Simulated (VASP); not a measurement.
# NbN (R-3m) in VASP: a series of runs

Runs on NbN. Level: LDA. Tasks: electric field gradients.

All numbers are computed with VASP 6.6.1; they aren't measurements. Logs are shortened: lines on timing, memory, paths and dates and some standing lists are left out, and cuts for length are marked.

### 1 The cell of the first run

Symmetry: R-3m, No. 166, trigonal system. Conventional cell: a = 3.119 Å, b = 3.119 Å, c = 7.526 Å, α = 90.00°, β = 90.00°, γ = 120.00°. Nb (site symmetry -3m) has 6 N at 2.19 Å within 2.9 Å. N (site symmetry -3m) has 6 Nb at 2.19 Å within 2.9 Å.

### 2 Electric field gradients, LDA (equal xy, yz and zx shear strains of -1 %)

Input file INCAR:

```
SYSTEM = NbN
PREC     = Accurate       ! precision mode
ENCUT    = 520            ! plane-wave cutoff, eV
EDIFF    = 1E-8           ! SCF threshold, eV
ISMEAR   = -1             ! smearing method
SIGMA    = 0.08           ! smearing width, eV
LREAL    = .False.        ! projectors in reciprocal space
LASPH    = .True.         ! aspherical terms in the spheres
NELM     = 120            ! most SCF steps
ALGO     = Normal         ! electronic algorithm
ISIF     = 2              ! what is computed and relaxed
LWAVE    = .False.        ! write WAVECAR
LCHARG   = .False.        ! write CHGCAR
LEFG     = .True.       
NBANDS   = 16             ! bands
GGA_COMPAT= .False.
```

Input file KPOINTS:

```
regular mesh
0
Gamma
  13 13 13
  0 0 0
```

Input file POSCAR:

```
NbN
1.0
   -0.0219450000      2.1835275000      2.1835275000
    2.1835275000     -0.0219450000      2.1835275000
    2.1835275000      2.1835275000     -0.0219450000
Nb N
1 1
Direct
    0.5000000000      0.5000000000      0.5000000000
    0.0000000000      0.0000000000      0.0000000000
```

Potentials or basis: VASP PAW LDA potentials, release 64 (Nb_sv, N).

Started as:

```console
cat potpaw_LDA.64/Nb_sv/POTCAR potpaw_LDA.64/N/POTCAR > POTCAR
mpirun -np 1 vasp_std > vasp.out
```

OUTCAR:

```text
SYSTEM = NbN
   PREC = Accurate
   ENCUT = 520
   EDIFF = 1E-8
   ISMEAR = -1
   LREAL = .False.
   LASPH = .True.
   NELM = 120
   ISIF = 2

 ion  position               nearest neighbor table
   1  0.500  0.500  0.500-   2 2.19   2 2.19   2 2.19   2 2.19   2 2.19   2 2.19
   2  0.000  0.000  0.000-   1 2.19   1 2.19   1 2.19   1 2.19   1 2.19   1 2.19

  LATTYP: Found a trigonal (rhomboedric) cell.
 ALAT       =     3.0880521805
 COS(alpha) =     0.4899250057

  Lattice vectors:

 A1 = (  -0.0219450000,   2.1835275000,   2.1835275000)
 A2 = (   2.1835275000,  -0.0219450000,   2.1835275000)
 A3 = (   2.1835275000,   2.1835275000,  -0.0219450000)

Analysis of symmetry for initial positions (statically):
=====================================================================
 Subroutine PRICEL returns:
 Original cell was already a primitive cell.

 Routine SETGRP: Setting up the symmetry group for a
 trigonal (rhombohedral) supercell.

 Subroutine GETGRP returns: Found 12 space group operations
 (whereof 12 operations were pure point group operations)
 out of a pool of 12 trial point group operations.

The static configuration has the point symmetry D_3d.

Analysis of symmetry for dynamics (positions and initial velocities):
=====================================================================
 Subroutine PRICEL returns:
 Original cell was already a primitive cell.

 Routine SETGRP: Setting up the symmetry group for a
 trigonal (rhombohedral) supercell.

 Subroutine GETGRP returns: Found 12 space group operations
 (whereof 12 operations were pure point group operations)
 out of a pool of 12 trial point group operations.

The dynamic configuration has the point symmetry D_3d.

 Subroutine INISYM returns: Found 12 space group operations
 (whereof 12 operations are pure point group operations),
 and found     1 'primitive' translations

----------------------------------------------------------------------------------------

                                     Primitive cell

  volume of cell :      21.1351

  direct lattice vectors                    reciprocal lattice vectors
    -0.021945000  2.183527500  2.183527500    -0.225563795  0.227853783  0.227853783
     2.183527500 -0.021945000  2.183527500     0.227853783 -0.225563795  0.227853783
     2.183527500  2.183527500 -0.021945000     0.227853783  0.227853783 -0.225563795

  length of vectors
     3.088052181  3.088052181  3.088052181     0.393336648  0.393336648  0.393336648

  position of ions in fractional coordinates (direct lattice)
     0.500000000  0.500000000  0.500000000
     0.000000000  0.000000000  0.000000000

  ion indices of the primitive-cell ions
   primitive index   ion index
                 1           1
                 2           2

----------------------------------------------------------------------------------------

 KPOINTS: regular mesh

Automatic generation of k-mesh.
 Grid dimensions read from file:
 generate k-points for:   13   13   13

 Generating k-lattice:

  Cartesian coordinates                     Fractional coordinates (reciprocal lattice)
    -0.017351061  0.017527214  0.017527214     0.076923077  0.000000000  0.000000000
     0.017527214 -0.017351061  0.017527214     0.000000000  0.076923077  0.000000000
     0.017527214  0.017527214 -0.017351061     0.000000000  0.000000000  0.076923077

  Length of vectors
     0.030256665  0.030256665  0.030256665

  Shift w.r.t. Gamma in fractional coordinates (k-lattice)
     0.000000000  0.000000000  0.000000000

 Subroutine IBZKPT returns following result:
 ===========================================

 Found    231 irreducible k-points:

 Following reciprocal coordinates:
            Coordinates               Weight
  0.000000  0.000000  0.000000      1.000000
  0.076923  0.000000 -0.000000      6.000000
  0.153846  0.000000  0.000000      6.000000
  0.230769  0.000000  0.000000      6.000000
  0.307692  0.000000  0.000000      6.000000
  0.384615  0.000000  0.000000      6.000000
[... 16 lines left out ...]
  0.384615  0.153846  0.000000     12.000000
  0.461538  0.153846  0.000000     12.000000
 [... further k-points ...]
   k-points           NKPTS =    231   k-points in BZ     NKDIM =    231   number of bands    NBANDS=     16
   number of dos      NEDOS =    301   number of ions     NIONS =      2
   total plane-waves  NPLWV =  13824
   dimension x,y,z NGX =    24 NGY =   24 NGZ =   24
   dimension x,y,z NGXF=    48 NGYF=   48 NGZF=   48
   ions per type =               1   1
   NGX,Y,Z   is equivalent  to a cutoff of  12.92, 12.92, 12.92 a.u.
   NGXF,Y,Z  is equivalent  to a cutoff of  25.84, 25.84, 25.84 a.u.
 SYSTEM =  NbN
   PREC   = accura    normal or accurate (medium, high low for compatibility)
   ISTART =      0    job   : 0-new  1-cont  2-samecut
   ICHARG =      2    charge: 1-file 2-atom 10-const
   ISPIN  =      1    spin polarized calculation?
   LNONCOLLINEAR =      F non collinear calculations
   LSORBIT =      F    spin-orbit coupling
   LASPH  =      T    aspherical Exc in radial PAW
   ENCUT  =  520.0 eV  38.22 Ry    6.18 a.u.   5.74  5.74  5.74*2*pi/ulx,y,z
   NELM   =    120;   NELMIN=  2; NELMDL= -5     # of ELM steps
   EDIFF  = 0.1E-07   stopping-criterion for ELM
   LREAL  =      F    real-space projection
   EDIFFG = 0.1E-06   stopping-criterion for IOM
   NSW    =      0    number of steps for IOM
   IBRION =     -1    ionic relax: 0-MD 1-quasi-New 2-CG
   NFREE  =      0    steps in history (QN), initial steepest desc. (CG)
   ISIF   =      2    stress and relaxation
   ISYM   =      2    0-nonsym 1-usesym 2-fastsym
   POTIM  = 0.5000    time-step for ionic-motion
   TEBEG  =    0.0;   TEEND  =   0.0 temperature during run
   PSTRESS=    0.0 pullay stress
   NELECT =      18.0000    total number of electrons
   NUPDOWN=      -1.0000    fix difference up-down
   EMIN   =  10.00;   EMAX   =-10.00  energy-range for DOS
   EFERMI =   0.00;   METHOD = LEGACY
   ISMEAR =    -1;   SIGMA  =   0.08  broadening in eV -4-tet -1-fermi 0-gaus
   EFERMI_NEDOS =   21; number of points for ismear=-14 and -15
   IALGO  =     38    algorithm
   IMIX   =      4    mixing-type and parameters
     AMIX     =   0.40;   BMIX     =  1.00
     AMIX_MAG =   1.60;   BMIX_MAG =  1.00
  volume/ion in A,a.u.               =      10.57        71.31
  Fermi-wavevector in a.u.,A,eV,Ry     =   1.551783  2.932445 32.763242  2.408030
  Thomas-Fermi vector in A             =   2.656253
   LORBIT       =      0    0 simple, 1 ext, 2 COOP (PROOUT), +10 PAW based schemes
   GGA     = CA    functional components
   LHFCALC =     F    Hartree Fock is set to
   AEXX    =    0.0000 exact exchange contribution
   IVDW    =     0    specifies the selected vdW correction
   LEPSILON=     F    determine dielectric tensor
   LRPA    =     F    only Hartree local field effects (RPA)
 non-spin polarized calculation
  energy-cutoff  :      520.00
  volume of cell :       21.14
 maximum number of plane-waves:       579
   NGX = 11   NGY = 11   NGZ = 11

 number of electron      18.0000003 magnetization

 Free energy of the ion-electron system (eV)
  ---------------------------------------------------
  ext. energy  EPLUGINS =         0.00000000
  ---------------------------------------------------
  free energy    TOTEN  =       -22.84378035 eV

  energy without entropy =      -22.82624547  energy(sigma->0) =      -22.83501291

 E-fermi :  13.8365     XC(G=0): -13.6543

 val. band max:       13.8155236066   @ k =   0.3846   0.3077   0.3077
 cond. band min:      13.8636269926   @ k =  -0.3077   0.3077   0.0000
 fundamental gap:      0.0481033860
 Fermi energy:        13.8365143470

 k-point     1 :       0.0000    0.0000    0.0000
  band No.  band energies     occupation
      1     -42.2332      2.00000
      2     -18.0570      2.00000
      3     -18.0570      2.00000
      4     -18.0223      2.00000
      5      -3.5790      2.00000
      6      10.4799      2.00000
[... 8 lines left out ...]
     15      23.2594      0.00000
     16      36.6115      0.00000

 k-point     2 :       0.0769    0.0000   -0.0000
  band No.  band energies     occupation
      1     -42.2253      2.00000
      2     -18.1215      2.00000
      3     -18.0620      2.00000
      4     -18.0309      2.00000
      5      -3.4466      2.00000
      6       9.8043      2.00000
[... 8 lines left out ...]
     15      23.6436      0.00000
     16      35.2845      0.00000

 k-point     3 :       0.1538    0.0000    0.0000
  band No.  band energies     occupation
      1     -42.2034      2.00000
      2     -18.3031      2.00000
      3     -18.0756      2.00000
      4     -18.0479      2.00000
      5      -3.0748      2.00000
      6       8.5900      2.00000
[... 8 lines left out ...]
     15      24.6403      0.00000
     16      33.1943      0.00000

 k-point     4 :       0.2308    0.0000    0.0000
  band No.  band energies     occupation
      1     -42.1724      2.00000
      2     -18.5511      2.00000
      3     -18.0947      2.00000
      4     -18.0704      2.00000
      5      -2.5328      2.00000
      6       7.3219      2.00000
[... 8 lines left out ...]
     15      25.7083      0.00000
     16      31.5681      0.00000
[... 324 lines left out ...]
 k-point    22 :       0.3077    0.1538    0.0000
  band No.  band energies     occupation
      1     -42.1397      2.00000
      2     -18.6494      2.00000
      3     -18.1813      2.00000
      4     -18.1689      2.00000
      5      -2.2911      2.00000
      6       6.4057      2.00000
[... 8 lines left out ...]
     15      26.7281      0.00000
     16      29.5696      0.00000

 k-point    23 :       0.3846    0.1538    0.0000
  band No.  band energies     occupation
      1     -42.1109      2.00000
      2     -18.8464      2.00000
      3     -18.2150      2.00000
      4     -18.1882      2.00000
      5      -1.8831      2.00000
      6       5.9446      2.00000
[... 8 lines left out ...]
     15      26.2745      0.00000
     16      28.3551      0.00000

 k-point    24 :       0.4615    0.1538    0.0000
  band No.  band energies     occupation
      1     -42.0895      2.00000
      2     -18.9862      2.00000
      3     -18.2564      2.00000
      4     -18.1899      2.00000
      5      -1.5452      2.00000
      6       5.5510      2.00000
[... 8 lines left out ...]
     15      25.8971      0.00000
     16      27.4234      0.00000

 [... further k-points ...]
[... 5 lines left out ...]
  --------------------------------------------------------------------------------------
  -------------------------------------------------------------------------------------
  Total       -0.9993552     -0.9993552     -0.9993552      0.1280014      0.1280014      0.1280014
  in kB      -75.7576286    -75.7576286    -75.7576286      9.7033405      9.7033405      9.7033405
  external PRESSURE =     -75.7576286 kB  Pullay stress =       0.0000000 kB

 VOLUME and BASIS-vectors are now :
 -----------------------------------------------------------------------------
  energy-cutoff  :      520.00
  volume of cell :       21.14
      direct lattice vectors                 reciprocal lattice vectors
    -0.021945000  2.183527500  2.183527500    -0.225563795  0.227853783  0.227853783
     2.183527500 -0.021945000  2.183527500     0.227853783 -0.225563795  0.227853783
     2.183527500  2.183527500 -0.021945000     0.227853783  0.227853783 -0.225563795

 POSITION                                       TOTAL-FORCE (eV/Angst)
 -----------------------------------------------------------------------------------
      2.17256      2.17256      2.17256        -0.000000      0.000000      0.000000
      0.00000      0.00000      0.00000         0.000000     -0.000000     -0.000000
 -----------------------------------------------------------------------------------
    total drift:                                0.000000     -0.000000      0.000000

  FREE ENERGIE OF THE ION-ELECTRON SYSTEM (eV)
  ---------------------------------------------------
  free  energy   TOTEN  =       -22.8437803460 eV

  energy  without entropy=      -22.8262454747  energy(sigma->0) =      -22.83501291

 Electric field gradients (V/A^2)
---------------------------------------------------------------------
 ion       V_xx      V_yy      V_zz      V_xy      V_xz      V_yz
---------------------------------------------------------------------
   1       0.000     0.000    -0.000    -0.051    -0.051    -0.051
   2      -0.000    -0.000    -0.000    -0.378    -0.378    -0.378
---------------------------------------------------------------------

 Electric field gradients after diagonalization (V/A^2)
 (convention: |V_zz| > |V_xx| > |V_yy|)
----------------------------------------------------------------------
 ion       V_xx      V_yy      V_zz     asymmetry (V_yy - V_xx)/ V_zz
----------------------------------------------------------------------
   1       0.051     0.051    -0.103       0.000
   2       0.378     0.378    -0.757       0.000
----------------------------------------------------------------------

           NMR quadrupolar parameters

 Cq : quadrupolar parameter    Cq=e*Q*V_zz/h
 eta: asymmetry parameters     (V_yy - V_xx)/ V_zz
 Q  : nuclear electric quadrupole moment in mb (millibarn)
----------------------------------------------------------------------
 ion       Cq(MHz)       eta       Q (mb)
----------------------------------------------------------------------
   1      -0.000       0.000       1.000
   2      -0.002       0.000       1.000
----------------------------------------------------------------------
```

Wall time 1.8 min (1 thread of Intel Xeon 8259CL, shared host); peak memory 0.19 GiB.

Results:

```
Free energy                             : -22.8438 eV
Pressure                                : -7.6 GPa
Band gap on the k mesh                  : zero (bands 9 and 10 overlap by 3.61 eV)
Largest electric field gradient by atom : Nb -0.1; N -0.8 V/Å²
```

Levels at points of the mesh, in eV from the Fermi level:
| k point | band 7 | band 8 | band 9 | band 10 | band 11 | band 12 |
| --- | --- | --- | --- | --- | --- | --- |
| (0.00, 0.00, 0.00) | -3.36 | -3.27 | -2.11 | -2.11 | -1.89 | -0.18 |

Electric field gradients, principal values (V/Å²):
```csv
atom,least,middle,greatest (by size)
1 Nb,0.051,0.051,-0.103
2 N,0.378,0.378,-0.757
```

Caveat: the cell differs from its parent crystal (equal xy, yz and zx shear strains of -1 %); the cell stands under tension; without QUAD_EFG the Cq values of the log hold for a quadrupole moment of 1 mb, not for the nuclei.

[end of part 1 of 2]

The gap in the log of VASP goes by the Fermi energy; the results here count the filled bands.